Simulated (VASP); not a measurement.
# PbW2 in VASP: single point with PBE

Aim: the single point of PbW2 with PBE.

Everything below comes from runs of VASP 6.6.1. Logs are shortened: lines on timing, memory, paths and dates and some standing lists are left out, and cuts for length are marked.

## Step 1: The cell of the first run

The cell holds a slab with vacuum, 3 atoms: a = 2.905 Å, b = 2.905 Å, c = 15.853 Å, α = 90.00°, β = 90.00°, γ = 120.00°.

The cell was generated, and may not be a known phase.

## Step 2: Single point, PBE

INCAR reads:

```
ALGO = Normal
EDIFF = 1E-6
ENCUT = 500
GGA = PE
GGA_COMPAT = False
ISIF = 2
ISMEAR = 0
LASPH = True
LCHARG = True
LELF = True
LREAL = False
LVHAR = True
LWAVE = False
NBANDS = 28
NELM = 120
PREC = Accurate
SIGMA = 0.2
```

KPOINTS reads:

```
k-points
0
Gamma
  8 8 2
```

POSCAR reads:

```
PbW2
1.0
    2.9049316775      0.0000000000      0.0000000000
   -1.4524658388      2.5157446290      0.0000000000
    0.0000000000      0.0000000000     15.8529752058
Pb W
1 2
Direct
    0.0000000000      0.0000000000      0.0000000000
    0.3333333333      0.6666666667      0.1607108748
    0.3333333333      0.6666666667      0.8392891252
```

Potentials or basis: VASP PAW PBE potentials, release 64 (Pb_d, W_sv).

The run is started by

```console
$ cat potpaw_PBE.64/Pb_d/POTCAR potpaw_PBE.64/W_sv/POTCAR > POTCAR
$ mpirun -np 1 vasp_std > vasp.out
```

OUTCAR:

```text
EDIFF = 1E-6
   ENCUT = 500
   GGA = PE
   ISIF = 2
   ISMEAR = 0
   LASPH = True
   LREAL = False
   NELM = 120
   PREC = Accurate

 ion  position               nearest neighbor table
   1  0.000  0.000  0.000-   2 3.05   3 3.05   2 3.05   3 3.05   2 3.05   3 3.05
   2  0.333  0.667  0.161-   1 3.05   1 3.05   1 3.05
   3  0.333  0.667  0.839-   1 3.05   1 3.05   1 3.05

  LATTYP: Found a hexagonal cell.
 ALAT       =     2.9049316775
 C/A-ratio  =     5.4572626711

  Lattice vectors:

 A1 = (   2.9049316775,   0.0000000000,   0.0000000000)
 A2 = (  -1.4524658388,   2.5157446290,   0.0000000000)
 A3 = (   0.0000000000,   0.0000000000,  15.8529752058)

Analysis of symmetry for initial positions (statically):
=====================================================================
 Subroutine PRICEL returns:
 Original cell was already a primitive cell.

 Routine SETGRP: Setting up the symmetry group for a
 hexagonal supercell.

 Subroutine GETGRP returns: Found 12 space group operations
 (whereof 12 operations were pure point group operations)
 out of a pool of 24 trial point group operations.

The static configuration has the point symmetry D_3h.

Analysis of symmetry for dynamics (positions and initial velocities):
=====================================================================
 Subroutine PRICEL returns:
 Original cell was already a primitive cell.

 Routine SETGRP: Setting up the symmetry group for a
 hexagonal supercell.

 Subroutine GETGRP returns: Found 12 space group operations
 (whereof 12 operations were pure point group operations)
 out of a pool of 24 trial point group operations.

The dynamic configuration has the point symmetry D_3h.

 Subroutine INISYM returns: Found 12 space group operations
 (whereof 12 operations are pure point group operations),
 and found     1 'primitive' translations

----------------------------------------------------------------------------------------

                                     Primitive cell

  volume of cell :     115.8546

  direct lattice vectors                    reciprocal lattice vectors
     2.904931678  0.000000000  0.000000000     0.344242175  0.198748313  0.000000000
    -1.452465839  2.515744629  0.000000000     0.000000000  0.397496625  0.000000000
     0.000000000  0.000000000 15.852975206     0.000000000  0.000000000  0.063079642

  length of vectors
     2.904931678  2.904931678 15.852975206     0.397496625  0.397496625  0.063079642

  position of ions in fractional coordinates (direct lattice)
     0.000000000  0.000000000  0.000000000
     0.333333333  0.666666667  0.160710875
     0.333333333  0.666666667  0.839289125

  ion indices of the primitive-cell ions
   primitive index   ion index
                 1           1
                 2           2
                 3           3

----------------------------------------------------------------------------------------

 KPOINTS: k-points

Automatic generation of k-mesh.
 Grid dimensions read from file:
 generate k-points for:    8    8    2

 Generating k-lattice:

  Cartesian coordinates                     Fractional coordinates (reciprocal lattice)
     0.043030272  0.024843539  0.000000000     0.125000000  0.000000000  0.000000000
     0.000000000  0.049687078  0.000000000     0.000000000  0.125000000  0.000000000
     0.000000000  0.000000000  0.031539821     0.000000000  0.000000000  0.500000000

  Length of vectors
     0.049687078  0.049687078  0.031539821

  Shift w.r.t. Gamma in fractional coordinates (k-lattice)
     0.000000000  0.000000000  0.000000000

 Subroutine IBZKPT returns following result:
 ===========================================

 Found     20 irreducible k-points:

 Following reciprocal coordinates:
            Coordinates               Weight
  0.000000  0.000000  0.000000      1.000000
  0.125000  0.000000  0.000000      6.000000
  0.250000  0.000000  0.000000      6.000000
  0.375000 -0.000000  0.000000      6.000000
  0.500000  0.000000  0.000000      3.000000
  0.125000  0.125000  0.000000      6.000000
[... 12 lines left out ...]
  0.250000  0.250000  0.500000      6.000000
  0.375000  0.250000  0.500000      6.000000
   k-points           NKPTS =     20   k-points in BZ     NKDIM =     20   number of bands    NBANDS=     28
   number of dos      NEDOS =    301   number of ions     NIONS =      3
   total plane-waves  NPLWV =  69120
   dimension x,y,z NGX =    24 NGY =   24 NGZ =  120
   dimension x,y,z NGXF=    48 NGYF=   48 NGZF=  240
   ions per type =               1   2
   NGX,Y,Z   is equivalent  to a cutoff of  13.73, 13.73, 12.58 a.u.
   NGXF,Y,Z  is equivalent  to a cutoff of  27.47, 27.47, 25.17 a.u.
 SYSTEM =  unknown system
   PREC   = accura    normal or accurate (medium, high low for compatibility)
   ISTART =      0    job   : 0-new  1-cont  2-samecut
   ICHARG =      2    charge: 1-file 2-atom 10-const
   ISPIN  =      1    spin polarized calculation?
   LNONCOLLINEAR =      F non collinear calculations
   LSORBIT =      F    spin-orbit coupling
   LASPH  =      T    aspherical Exc in radial PAW
   ENCUT  =  500.0 eV  36.75 Ry    6.06 a.u.   5.30  5.30 28.90*2*pi/ulx,y,z
   NELM   =    120;   NELMIN=  2; NELMDL= -5     # of ELM steps
   EDIFF  = 0.1E-05   stopping-criterion for ELM
   LREAL  =      F    real-space projection
   EDIFFG = 0.1E-04   stopping-criterion for IOM
   NSW    =      0    number of steps for IOM
   IBRION =     -1    ionic relax: 0-MD 1-quasi-New 2-CG
   NFREE  =      0    steps in history (QN), initial steepest desc. (CG)
   ISIF   =      2    stress and relaxation
   ISYM   =      2    0-nonsym 1-usesym 2-fastsym
   POTIM  = 0.5000    time-step for ionic-motion
   TEBEG  =    0.0;   TEEND  =   0.0 temperature during run
   PSTRESS=    0.0 pullay stress
   NELECT =      42.0000    total number of electrons
   NUPDOWN=      -1.0000    fix difference up-down
   EMIN   =  10.00;   EMAX   =-10.00  energy-range for DOS
   EFERMI =   0.00;   METHOD = LEGACY
   ISMEAR =     0;   SIGMA  =   0.20  broadening in eV -4-tet -1-fermi 0-gaus
   EFERMI_NEDOS =   21; number of points for ismear=-14 and -15
   IALGO  =     38    algorithm
   IMIX   =      4    mixing-type and parameters
     AMIX     =   0.40;   BMIX     =  1.00
     AMIX_MAG =   1.60;   BMIX_MAG =  1.00
  volume/ion in A,a.u.               =      38.62       260.61
  Fermi-wavevector in a.u.,A,eV,Ry     =   1.167312  2.205899 18.539525  1.362617
  Thomas-Fermi vector in A             =   2.303813
   LORBIT       =      0    0 simple, 1 ext, 2 COOP (PROOUT), +10 PAW based schemes
   GGA     = PE    functional components
   LHFCALC =     F    Hartree Fock is set to
   AEXX    =    0.0000 exact exchange contribution
   IVDW    =     0    specifies the selected vdW correction
   LEPSILON=     F    determine dielectric tensor
   LRPA    =     F    only Hartree local field effects (RPA)
 non-spin polarized calculation
 Gauss-broadening in eV      SIGMA  =   0.20
  energy-cutoff  :      500.00
  volume of cell :      115.85
 maximum number of plane-waves:      2964
 NGX is ok and might be reduce to    24

 number of electron      42.0000005 magnetization

 Free energy of the ion-electron system (eV)
  ---------------------------------------------------
  ext. energy  EPLUGINS =         0.00000000
  ---------------------------------------------------
  free energy    TOTEN  =       -23.25741112 eV

  energy without entropy =      -23.20674540  energy(sigma->0) =      -23.23207826

 E-fermi :   2.5032     XC(G=0):  -7.3185

 val. band max:        2.2918715979   @ k =   0.2500   0.2500   0.0000
 cond. band min:       2.5490531014   @ k =   0.2500   0.2500   0.5000
 fundamental gap:      0.2571815035
 Fermi energy:         2.5031882840

 k-point     1 :       0.0000    0.0000    0.0000
  band No.  band energies     occupation
      1     -71.6800      2.00000
      2     -71.6800      2.00000
      3     -36.0388      2.00000
      4     -36.0366      2.00000
      5     -35.3813      2.00000
      6     -35.3813      2.00000
[... 20 lines left out ...]
     27       4.8182      0.00000
     28       5.8666      0.00000

 k-point     2 :       0.1250    0.0000    0.0000
  band No.  band energies     occupation
      1     -71.6722      2.00000
      2     -71.6721      2.00000
      3     -36.0238      2.00000
      4     -36.0219      2.00000
      5     -35.4896      2.00000
      6     -35.4896      2.00000
[... 20 lines left out ...]
     27       5.0095      0.00000
     28       6.5914      0.00000

 k-point     3 :       0.2500    0.0000    0.0000
  band No.  band energies     occupation
      1     -71.6531      2.00000
      2     -71.6531      2.00000
      3     -35.9874      2.00000
      4     -35.9864      2.00000
      5     -35.7450      2.00000
      6     -35.7448      2.00000
[... 20 lines left out ...]
     27       5.6231      0.00000
     28       5.7153      0.00000

 k-point     4 :       0.3750   -0.0000    0.0000
  band No.  band energies     occupation
      1     -71.6341      2.00000
      2     -71.6341      2.00000
      3     -35.9926      2.00000
      4     -35.9922      2.00000
      5     -35.9503      2.00000
      6     -35.9501      2.00000
[... 454 lines left out ...]
     27       7.0020      0.00000
     28       8.0672      0.00000

 k-point    19 :       0.2500    0.2500    0.5000
  band No.  band energies     occupation
      1     -71.6262      2.00000
      2     -71.6261      2.00000
      3     -35.9614      2.00000
      4     -35.9610      2.00000
      5     -35.9352      2.00000
      6     -35.9351      2.00000
[... 20 lines left out ...]
     27       7.2256      0.00000
     28       8.4611      0.00000

 k-point    20 :       0.3750    0.2500    0.5000
  band No.  band energies     occupation
      1     -71.6205      2.00000
      2     -71.6205      2.00000
      3     -35.9667      2.00000
      4     -35.9664      2.00000
      5     -35.9250      2.00000
      6     -35.9247      2.00000
[... 20 lines left out ...]
     27       7.7925      0.00000
     28       8.6694      0.00000

------------------------ aborting loop because EDIFF is reached ----------------------------------------

  FORCE on cell =-STRESS in cart. coord.  units (eV):
  Direction    XX          YY          ZZ          XY          YZ          ZX
  --------------------------------------------------------------------------------------
  -------------------------------------------------------------------------------------
  Total       -0.1218880     -0.1218880      0.2631943      0.0000000      0.0000000      0.0000000
  in kB       -1.6856150     -1.6856150      3.6397692      0.0000000      0.0000000      0.0000000
  external PRESSURE =       0.0895131 kB  Pullay stress =       0.0000000 kB

 VOLUME and BASIS-vectors are now :
 -----------------------------------------------------------------------------
  energy-cutoff  :      500.00
  volume of cell :      115.85
      direct lattice vectors                 reciprocal lattice vectors
     2.904931678  0.000000000  0.000000000     0.344242175  0.198748313  0.000000000
    -1.452465839  2.515744629  0.000000000     0.000000000  0.397496625  0.000000000
     0.000000000  0.000000000 15.852975206     0.000000000  0.000000000  0.063079642

 POSITION                                       TOTAL-FORCE (eV/Angst)
 -----------------------------------------------------------------------------------
      0.00000      0.00000      0.00000        -0.000000      0.000000      0.000000
     -0.00000      1.67716      2.54775         0.000000     -0.000000      0.058493
     -0.00000      1.67716     13.30523         0.000000      0.000000     -0.058493
 -----------------------------------------------------------------------------------
    total drift:                                0.000000     -0.000000     -0.000000

  FREE ENERGIE OF THE ION-ELECTRON SYSTEM (eV)
  ---------------------------------------------------
  free  energy   TOTEN  =       -23.2574111248 eV

  energy  without entropy=      -23.2067454027  energy(sigma->0) =      -23.23207826
```

It used 120 s of CPU time on 1 thread of Intel Xeon 8481C (shared host).

What came out:

```
Free energy            : -23.2574 eV
Largest force          : 0.058 eV/Å
Band gap on the k mesh : zero (bands 21 and 22 overlap by 1.36 eV)
```

Forces on the atoms (eV/Å):
```
Pb   0.000  0.000  0.000
W    0.000  0.000  0.058
W    0.000  0.000 -0.058
```

Levels at points of the mesh, in eV from the Fermi level:
```tsv
k point	band 19	band 20	band 21	band 22	band 23	band 24
(0.00, 0.00, 0.00)	-0.26	-0.26	-0.23	-0.22	-0.22	2.29
(0.50, 0.00, 0.00)	-1.14	-0.38	0.92	1.06	1.38	1.43
(0.00, 0.00, 0.50)	-0.26	-0.26	-0.23	-0.22	-0.22	2.29
(0.50, 0.00, 0.50)	-1.14	-0.38	0.92	1.06	1.38	1.43
```

Caveat: there is no dipole correction, which matters where the two faces differ; spin-orbit coupling is left out, which moves the levels of the heavy elements.

The gap in the log of VASP goes by the Fermi energy; the results here count the filled bands.